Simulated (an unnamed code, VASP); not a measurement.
# Cs3Si in VASP and in the unnamed code

The input INCAR:

```
SYSTEM = Cs3Si
PREC = Accurate ; ENCUT = 600
EDIFF = 1E-7 ; ISMEAR = 0
SIGMA = 0.1 ; LREAL = .FALSE.
LASPH = .TRUE. ; NELM = 60
ALGO = Normal ; ISIF = 3
LWAVE = .FALSE. ; LCHARG = .FALSE.
GGA = PE ; IBRION = 2
NSW = 90 ; EDIFFG = -0.04
```

File KPOINTS:

```
regular mesh
0
G
  4 4 4
  0 0 0
```

File POSCAR:

```
Cs3Si
1.0
    5.2876277536      0.0000000000      0.0000000000
    0.0000000000      5.2876277536      0.0000000000
    0.0000000000      0.0000000000      5.2876277536
Cs Si
3 1
Direct
    0.0000000000      0.5000000000      0.5000000000
    0.5000000000      0.0000000000      0.5000000000
    0.5000000000      0.5000000000      0.0000000000
    0.0000000000      0.0000000000      0.0000000000
```

Input for the unnamed code:

```yaml
crystal:
  lattice:
    - [5.2876277536, 0.0, 0.0]
    - [0.0, 5.2876277536, 0.0]
    - [0.0, 0.0, 5.2876277536]
  atoms:
    - { symbol: Cs, position: [0.0, 0.5, 0.5] }
    - { symbol: Cs, position: [0.5, 0.0, 0.5] }
    - { symbol: Cs, position: [0.5, 0.5, 0.0] }
    - { symbol: Si, position: [0.0, 0.0, 0.0] }
basis:
  ecutwfc: 420
kpoints:
  mp_grid: { grid: [4, 4, 4] }
hamiltonian:
  xc: pbe
scf:
  occupations: { method: gaussian, width: 0.1 }
  lower_state_search: "off"
output:
  forces: true
  stress: true
  eigenvalues: true
relax:
  adjacent_minimum: "off"
  f_tol: 0.04
  max_steps: 70
  cell: { stress_tol: 0.4 }
```

Alike in both runs: task relaxation of cell and atoms; functional PBE; k mesh 4 × 4 × 4; occupations gaussian, width 0.1 eV; no spin polarisation.

```csv
,VASP,unnamed code
version,VASP 6.6.1,unnamed code
potentials or method,"VASP PAW PBE potentials, release 64 (Cs_sv, Si)","scalar-relativistic, plane waves, PAW"
plane-wave cutoff (eV),600,420
valence electrons in the cell,31,31
```

|  | VASP | unnamed code | unnamed code less VASP |
| --- | --- | --- | --- |
| gap on the k mesh at the Fermi level, each at its own relaxed structure (eV) | none | none | - |
| relaxed volume (Å³/atom) | 53.90 | 50.81 | -3.094 |
| relaxed length of the cell vector where the two differ most in proportion (Å) | 5.996 | 5.879 | -0.1170 |

A gap of «none» marks a metal or a gap that the smearing closes. One of these differences is far larger than is usual between the two programs; its cause wasn't traced.

Neither program's run includes spin-orbit coupling. Noted on VASP's run: the volume moved by over 15 %.

Cost of the runs:

- unnamed code: 14 s of wall time on 1 thread of an Arm Neoverse V1, started by `dft run input.yaml --threads 1 --pin off --max-ram 2560MiB --backend cpu --events-out ev --progress --plain --runs-dir out`.

Each run was timed once on a shared host, so it is rough. The unnamed code's time covers its whole relaxation, of 5 steps. The unnamed code was a development build.
